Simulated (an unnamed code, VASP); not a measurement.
# Au in VASP and in the unnamed code

```
CELL_PARAMETERS angstrom
0.00000 2.08306 2.08306
2.08306 0.00000 2.08306
2.08306 2.08306 0.00000
ATOMIC_POSITIONS crystal
Au 0.00000 0.00000 0.00000
```

Alike in both runs: task relaxation of cell and atoms; functional PBE; k mesh 24 × 24 × 24; occupations gaussian, width 0.1 eV; no spin polarisation.

|  | VASP | unnamed code |
| --- | --- | --- |
| version | VASP 6.6.1 | unnamed code |
| potentials or method | VASP PAW PBE potentials, release 64 (Au) | scalar-relativistic, plane waves, PAW |
| plane-wave cutoff (eV) | 600 | 420 |
| valence electrons in the cell | 11 | 19 |

VASP gave:

```
gap on the k mesh at the Fermi level, each at its own relaxed structure (eV)  : none
relaxed volume (Å³/atom)                                                      : 17.95
relaxed length of the cell vector where the two differ most in proportion (Å) : 2.939
```

Q: Which values does the unnamed code return?

A: gap on the k mesh at the Fermi level, each at its own relaxed structure (eV): none; relaxed volume (Å³/atom): 17.97; relaxed length of the cell vector where the two differ most in proportion (Å): 2.940.

A gap of «none» marks a metal or a gap that the smearing closes. VASP's potentials hold 11 valence electrons a cell and the unnamed code's 19, so a difference there can come from the potentials and not from the codes.

Neither program's run includes spin-orbit coupling.

Run times:

|  | VASP | unnamed code |
| --- | --- | --- |
| wall time | not given | 27 s |
| run on | 1 core | 1 thread |
| processor | Intel Xeon 8259CL | Arm Neoverse V1 |
| launch command | `mpirun -np 1 vasp_std > vasp.out` | `dft run input.yaml --threads 1 --pin off --max-ram 3072MiB --backend cpu --events-out ev --progress --plain --runs-dir out` |

Each time is that of a single run on a host shared with other jobs, which can slow it. The unnamed code's time covers its whole relaxation, of 4 steps. The unnamed code was a development build. These times show the scale of the cost.
